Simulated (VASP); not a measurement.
Wanted: the native input for a VASP 6.6.1 run.

| Quantity | Value |
| --- | --- |
| Task | single point |
| Functional | PBE |
| Potentials or basis | VASP PAW PBE potentials, release 64 (W_sv) |
| Cutoff | 520 eV |
| k mesh | 13 × 13 × 1 |
| Occupations | fermi-dirac, width 0.1 eV |
| Spin | no spin polarisation |
| Dipole correction | yes |
| Further INCAR settings | ALGO = Normal; EDIFF = 1e-06; NBANDS = 28 |

The structure of W lies in POSCAR:

```
W
1.0
    2.7570193921      0.0000000000      0.0000000000
   -0.9190064640      2.5993428107      0.0000000000
    0.0000000000      0.0000000000     20.5022000000
W
3
Direct
    0.0000000000      0.0000000000      0.3935330048
    0.5000000000      0.5000000000      0.4999999982
    0.0000000000      0.0000000000      0.6064669970
```

The input as run:

INCAR

```
SYSTEM = W
ALGO = Normal ; DIPOL = 0.5 0.5 0.500
EDIFF = 1E-6 ; ENCUT = 520
GGA = PE ; IDIPOL = 3
ISIF = 2 ; ISMEAR = -1
LASPH = .TRUE. ; LCHARG = .TRUE.
LDIPOL = .TRUE. ; LELF = .TRUE.
LREAL = .FALSE. ; LVACPOTAV = .TRUE.
LVHAR = .TRUE. ; LWAVE = .FALSE.
NBANDS = 28 ; NELM = 80
PREC = Accurate ; SIGMA = 0.1
```

KPOINTS

```
k-points
0
G
  13 13 1
  0 0 0
```

Potentials or basis: VASP PAW PBE potentials, release 64 (W_sv).

Run with:

```sh
$ cat potpaw_PBE.64/W_sv/POTCAR > POTCAR
$ mpirun -np 1 vasp_std > vasp.out
```

It gave:

| Quantity | Value |
| --- | --- |
| Largest force | 0.033 eV/Å |
| Band gap on the k mesh | zero (bands 21 and 22 overlap by 1.78 eV) |

Caveat: spin-orbit coupling is left out, which moves the levels of the heavy elements.

It took 2.6 min on 1 thread of Intel(R) Xeon(R) 6975P-C (Granite Rapids), on a shared host, peak memory 0.37 GiB.
